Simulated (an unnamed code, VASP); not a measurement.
**Two plane-wave programs on Si2W**

```
Si W
1.0
     4.55154    0.00000    0.00000
    -2.27577    3.94175    0.00000
     0.00000    0.00000    6.56701
Si W
6 3
Direct
  0.83612 0.67224 0.50000
  0.16388 0.83612 0.83333
  0.67224 0.83612 0.16667
  0.16388 0.32776 0.50000
  0.83612 0.16388 0.83333
  0.32776 0.16388 0.16667
  0.00000 0.50000 0.16667
  0.50000 0.50000 0.83333
  0.50000 0.00000 0.50000
```

Alike in both runs: functional LDA; k mesh 9 × 9 × 6; occupations gaussian, width 0.1 eV; no spin polarisation.

The unnamed code relaxed the structure, and its values are those at the end. VASP's run is a single point on that final structure, the one shown.

|  | VASP | unnamed code |
| --- | --- | --- |
| version | VASP 6.6.1 | unnamed code |
| potentials or method | VASP PAW LDA potentials, release 64 (Si, W_sv) | scalar-relativistic, plane waves, PAW |
| plane-wave cutoff (eV) | 520 | 420 |
| valence electrons in the cell | 66 | 66 |

|  | VASP | unnamed code | unnamed code less VASP |
| --- | --- | --- | --- |
| gap on the k mesh at the Fermi level (eV) | 0.12 | 0.12 | +0.004 |
| least direct gap on the mesh (eV) | 0.68 | 0.68 | 0.000 |
| pressure (GPa) | 0.7 | 0.0 | -0.72 |
| rms of the force components (eV/Å) | 0.004 | 0.000 | -0.0034 |

The unnamed code warns that its potentials were made for another functional, while VASP's fit it. LDA's correlation is that of Perdew and Zunger in VASP and of Perdew and Wang (1992) in the unnamed code.

Spin-orbit coupling is off throughout.

Time and hardware:

|  | unnamed code | VASP |
| --- | --- | --- |
| wall time | 29 s | not given |
| run on | 4 threads | 1 core |
| processor | Intel Xeon Platinum 8259CL (Skylake/Cascade Lake) | Intel Xeon Platinum 8488C (Sapphire Rapids) |
| launch command | `dft run input.yaml --threads 4 --pin off --max-ram 10240MiB --backend cpu --events-out ev --progress --plain --runs-dir out` | `mpirun -np 1 vasp_std > vasp.out` |

Each time is that of a single run on a host shared with other jobs, which can slow it. The unnamed code's time covers its whole relaxation, of 4 steps. The unnamed code was a development build. These times show the scale of the cost.
